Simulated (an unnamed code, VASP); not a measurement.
## One calculation of AlFe3, two programs

```
CELL_PARAMETERS angstrom
0.00000 2.98438 2.98438
2.98438 0.00000 2.98438
2.98438 2.98438 0.00000
ATOMIC_POSITIONS crystal
Al 0.00000 0.00000 0.00000
Fe 0.50000 0.50000 0.50000
Fe 0.25000 0.25000 0.25000
Fe 0.75000 0.75000 0.75000
```

Alike in both runs: task single point; functional r2SCAN; k mesh 12 × 12 × 12; occupations gaussian, width 0.1 eV; collinear spin.

```csv
,VASP,unnamed code
version,VASP 6.6.1,unnamed code
potentials or method,"VASP PAW PBE potentials, release 64 (Al, Fe)","scalar-relativistic, plane waves, PAW"
plane-wave cutoff (eV),520,500
valence electrons in the cell,27,51
```

```csv
,VASP,unnamed code,unnamed code less VASP
gap on the k mesh at the Fermi level (eV),none,none,-
pressure (GPa),-11.9,-11.5,+0.39
net moment per atom (μB),1.98,1.99,+0.009
size of the moment on the site where the two differ most (μB),2.72,2.77,+0.050
```

VASP's potentials were made for PBE, not for r2SCAN. Site moments also hang on the region over which each program counts them. A gap of «none» marks a metal or a gap that the smearing closes. The functional is the same, so the differences come from potentials, cutoffs and numerics. VASP's potentials hold 27 valence electrons a cell and the unnamed code's 51, so a difference there can come from the potentials and not from the codes. The unnamed code's warnings: stability check not made.

How long it took:

|  | VASP | unnamed code |
| --- | --- | --- |
| wall time | not given | 78 s |
| run on | 1 core | 1 thread |
| processor | Intel Xeon 8259CL | Arm Neoverse V2 |
| launch command | `mpirun -np 1 vasp_std > vasp.out` | `dft run input.yaml --threads 1 --pin off --max-ram 2560MiB --backend cpu --events-out ev --progress --plain --runs-dir out` |

Each run was timed once on a host shared with other jobs, which can slow it. A time includes anything else that the run computed. The unnamed code was a development build. These times show the scale of the cost.
